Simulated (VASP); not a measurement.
## Nd4S: relaxation of cell and atoms with PBE

Nd4S:

```
Nd S
1.0
     5.78035    0.00000    0.00000
     0.00000    5.78035    0.00000
     0.00000    0.00000    5.78035
Nd S
4 1
Direct
  0.50000 0.50000 0.50000
  0.00000 0.50000 0.50000
  0.50000 0.00000 0.50000
  0.50000 0.50000 0.00000
  0.00000 0.00000 0.00000
```

The cell was built from a structure type or drawn by symmetry, and may not be a known phase.

```json
{"Program": "VASP 6.6.1", "Task": "relaxation of cell and atoms", "Functional": "PBE", "Potentials or basis": "VASP PAW PBE potentials, release 64 (Nd_3, S), 4f in core", "Cutoff": "500 eV", "k mesh": "8 × 8 × 8", "Occupations": "gaussian, width 0.1 eV", "Spin": "no spin polarisation", "Dipole correction": "no", "Mended": "yes", "Further INCAR settings": "ALGO = Normal; EDIFF = 1e-07; IBRION = 2; EDIFFG = -0.01; NSW = 100; ISIF = 3"}
```

```
Relaxed volume                        : 37.96 Å³/atom
Relaxed cell                          : a = 5.747 Å, b = 5.747 Å, c = 5.747 Å, α = 90.00°, β = 90.00°, γ = 90.00°
Space group after relaxing (to 0.1 Å) : Pm-3m (No. 221)
Energy gained by relaxing             : 0.9 meV/atom
Ionic steps                           : 3
Pressure after relaxing               : 0.0 GPa
Band gap on the k mesh                : zero (bands 25 and 26 overlap by 1.84 eV)
```

The path:
| step | energy change (eV) | largest force (eV/Å) | pressure (GPa) | volume (Å³) |
| --- | --- | --- | --- | --- |
| 1 | 0.0000 | 0.0000 | -0.42 | 193.14 |
| 2 | -0.0043 | 0.0000 | -0.07 | 190.33 |
| 3 | -0.0044 | 0.0000 | 0.00 | 189.81 |

Final structure:
```
Nd S
1.0
     5.74697    0.00000    0.00000
     0.00000    5.74697    0.00000
     0.00000    0.00000    5.74697
Nd S
4 1
Direct
  0.50000 0.50000 0.50000
  0.00000 0.50000 0.50000
  0.50000 0.00000 0.50000
  0.50000 0.50000 0.00000
  0.00000 0.00000 0.00000
```

Levels at points of the mesh, in eV from the Fermi level:
| k point | band 22 | band 23 | band 24 | band 25 | band 26 | band 27 | band 28 | band 29 |
| --- | --- | --- | --- | --- | --- | --- | --- | --- |
| (0.00, 0.00, 0.00) | -1.92 | -1.92 | -1.92 | -1.18 | -1.18 | -0.30 | -0.30 | 0.10 |
| (0.50, 0.00, 0.00) | -1.02 | -0.99 | -0.80 | -0.80 | -0.33 | 0.50 | 0.63 | 0.78 |
| (0.50, 0.50, 0.00) | -1.12 | -1.12 | 0.06 | 0.21 | 0.21 | 0.32 | 0.70 | 1.30 |
| (0.50, 0.50, 0.50) | -0.74 | -0.74 | 0.10 | 0.66 | 0.66 | 0.66 | 1.11 | 1.11 |

Wall time 8.1 min on 1 thread of Intel(R) Xeon(R) 6975P-C (Granite Rapids), on a shared host, peak memory 0.36 GiB.

Caveat: spin-orbit coupling is left out, which moves the levels of the heavy elements; the 4f electrons are frozen in the core, so they carry no moment and show no levels; the run has no spin polarisation. With open d or f shells a metallic result of PBE can be an artefact of self-interaction; +U or a hybrid may open a gap.
